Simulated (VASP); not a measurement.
Crystal: AgCl.

```xyz
2
Lattice="0.0000 2.7732 2.7732 2.7732 0.0000 2.7732 2.7732 2.7732 0.0000" Properties=species:S:1:pos:R:3 pbc="T T T"
Ag    0.0000    0.0000    0.0000
Cl    2.7732    2.7732    2.7732
```

Program: VASP 6.6.1. Alike in all runs: task single point; no spin polarisation; cell as given; smearing gaussian 0.01 eV.

Order these runs on this cell by their band gap on the k mesh, lowest first.
A. level LDA; potentials or basis VASP PAW LDA potentials, release 64 (Ag, Cl); k mesh 4 × 4 × 4; cutoff (eV) 500
B. level r2SCAN; potentials or basis VASP PAW PBE potentials, release 64 (Ag, Cl); k mesh 4 × 4 × 4; cutoff (eV) 550
C. level PBE; potentials or basis VASP PAW PBE potentials, release 64 (Ag, Cl); k mesh 8 × 8 × 8; cutoff (eV) 500

A (0.64 eV), C (0.91 eV), B (1.42 eV).

Caveats: some runs use coarse meshes; semilocal functionals underestimate gaps, and a narrow one can read as zero (at least some runs).

A k mesh can miss the band edges.

Wall times with 2 atoms in the input: LDA single point, 7.6 s; PBE single point, 22 s; r2SCAN single point, 36 s. They ran on one MPI rank of Intel Xeon 8259CL. The times give a sense of scale, and aren't a controlled comparison. The hosts were shared with other jobs, which can slow a run.
